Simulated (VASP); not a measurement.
Write the native input for VASP 6.6.1 that does the following.

```
Task                   : relaxation of cell and atoms
Functional             : PBE
Potentials or basis    : VASP PAW PBE potentials, release 64 (In_d, Cu, O)
Cutoff                 : 600 eV
k mesh                 : 6 × 6 × 12
Occupations            : gaussian, width 0.1 eV
Spin                   : no spin polarisation
Dipole correction      : no
Further INCAR settings : ALGO = Normal; EDIFF = 1e-07; IBRION = 2; EDIFFG = -0.01; NSW = 100; ISIF = 3
```

The structure of In3CuO2 lies in POSCAR:

```
In3CuO2
1.0
    5.9412115768      0.0000000000      0.0000000000
   -2.9706057884      5.1452401547      0.0000000000
    0.0000000000      0.0000000000      3.4796035529
In Cu O
3 1 2
Direct
    0.5000000000      0.5000000000      0.5000000000
    0.5000000000      0.0000000000      0.5000000000
    0.0000000000      0.5000000000      0.5000000000
    0.0000000000      0.0000000000      0.5000000000
    0.6666666667      0.3333333333      0.0000000000
    0.3333333333      0.6666666667      0.0000000000
```

The input as run:

INCAR

```
PREC = Accurate ; ENCUT = 600
EDIFF = 1E-7 ; ISMEAR = 0
SIGMA = 0.1 ; LREAL = False
LASPH = True ; NELM = 120
ALGO = Normal ; ISIF = 3
LWAVE = False ; LCHARG = False
GGA = PE ; IBRION = 2
NSW = 100 ; EDIFFG = -0.01
GGA_COMPAT = False ; NELMIN = 4
```

KPOINTS

```
regular mesh
0
Gamma
  6 6 12
```

Potentials or basis: VASP PAW PBE potentials, release 64 (In_d, Cu, O).

Launch:

```sh
$ cat potpaw_PBE.64/In_d/POTCAR potpaw_PBE.64/Cu/POTCAR potpaw_PBE.64/O/POTCAR > POTCAR
$ mpirun -np 1 vasp_std > vasp.out
```

Results of the run:

```yaml
Relaxed_volume: 17.91 Å³/atom
Relaxed_cell: a = 5.959 Å, b = 5.959 Å, c = 3.494 Å, α = 90.00°, β = 90.00°, γ = 120.00°
Space_group_after_relaxing_to_0.1_Å: P6/mmm (No. 191)
Energy_gained_by_relaxing: 0.5 meV/atom
Ionic_steps: 3
Pressure_after_relaxing: 0.0 GPa
Band_gap_on_the_k_mesh: zero (bands 31 and 32 overlap by 0.24 eV)
```

Caveat: spin-orbit coupling is left out, which moves the levels of the heavy elements.

It took 10 min on 1 thread of Oxide Virtual Turin-like Processor, on a shared host, peak memory 0.36 GiB.
